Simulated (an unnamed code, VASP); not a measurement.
## Two plane-wave programs on WSe

File INCAR:

```
SYSTEM = WSe
  PREC = Accurate
  ENCUT = 600
  EDIFF = 1E-7
  ISMEAR = 0
  SIGMA = 0.1
  LREAL = .FALSE.
  LASPH = .TRUE.
  NELM = 150
  ALGO = Normal
  ISIF = 3
  LWAVE = .FALSE.
  LCHARG = .FALSE.
  ISPIN = 2
  MAGMOM = 1.05 0
  LORBIT = 11
  LMAXMIX = 4
  LDAU = .TRUE.
  LDAUTYPE = 2
  LDAUL = 2 -1
  LDAUU = 6.2 0
  LDAUJ = 0 0
  LDAUPRINT = 1
  GGA = PE
  IBRION = 2
  NSW = 100
  EDIFFG = -0.05
```

KPOINTS

```
Automatic mesh
0
G
  6 6 6
  0 0 0
```

File POSCAR:

```
WSe
1.0
    0.0000000000      2.6782044124      2.6782044124
    2.6782044124      0.0000000000      2.6782044124
    2.6782044124      2.6782044124      0.0000000000
W Se
1 1
Direct
    0.0000000000      0.0000000000      0.0000000000
    0.2500000000      0.2500000000      0.2500000000
```

Input for the unnamed code:

```yaml
crystal:
  lattice:
    - [0.0, 2.6782044124, 2.6782044124]
    - [2.6782044124, 0.0, 2.6782044124]
    - [2.6782044124, 2.6782044124, 0.0]
  atoms:
    - { symbol: W, position: [0.0, 0.0, 0.0], spin: 1.05 }
    - { symbol: Se, position: [0.25, 0.25, 0.25] }
basis:
  ecutwfc: 420
kpoints:
  mp_grid: { grid: [6, 6, 6] }
hamiltonian:
  xc: pbe
  hubbard: { sites: [{ species: W, l: d, u_eff: 6.2 }] }
scf:
  occupations: { method: gaussian, width: 0.1 }
output:
  forces: true
  stress: true
  eigenvalues: true
  populations: true
magnetization:
  spin_polarized: true
relax:
  adjacent_minimum: "off"
  f_tol: 0.05
  max_steps: 80
  cell: { stress_tol: 0.5 }
```

Alike in both runs: task relaxation of cell and atoms; functional PBE; k mesh 6 × 6 × 6; occupations gaussian, width 0.1 eV; collinear spin; Hubbard terms W d U = 6.2 eV.

|  | VASP | unnamed code |
| --- | --- | --- |
| version | VASP 6.6.1 | unnamed code |
| potentials or method | VASP PAW PBE potentials, release 64 (W_sv, Se), cutoff 600 eV | scalar-relativistic, plane waves, PAW |
| valence electrons in the cell | 20 | 30 |

```csv
,VASP,unnamed code,unnamed code less VASP
"gap on the k mesh at the Fermi level, each at its own relaxed structure (eV)",none,none,-
net moment per atom (μB),2.00,2.00,0.000
size of the moment on the site where the two differ most (μB),3.23,2.96,-0.276
relaxed volume (Å³/atom),29.55,30.36,+0.803
relaxed cell length with the largest relative difference (Å),4.372,4.412,+0.0392
```

Site moments also hang on the region over which each program counts them. The programs project onto different local orbitals, so the same U acts differently, and such runs can settle in different states. A gap of «none» marks a metal or a gap that the smearing closes. VASP's potentials hold 20 valence electrons a cell and the unnamed code's 30, so a difference there can come from the potentials and not from the codes. The unnamed code's warnings: filled band counts differ across k points.

Neither program's run includes spin-orbit coupling. Noted on VASP's run: the volume moved by over 15 %.

Cost of the runs:

|  | unnamed code | VASP |
| --- | --- | --- |
| wall time | 101 s | not given |
| run on | 1 thread | 1 core |
| processor | Intel Xeon Platinum 8259CL (Skylake/Cascade Lake) | AMD EPYC 9R45 (Zen 5) |
| launch command | `dft run input.yaml --threads 1 --pin off --max-ram 2560MiB --backend cpu --events-out ev --progress --plain --runs-dir out` | `mpirun -np 1 vasp_std > vasp.out` |

Each time is that of a single run on a host shared with other jobs, which can slow it. The unnamed code's time covers its whole relaxation, of 9 steps. The unnamed code was a development build.
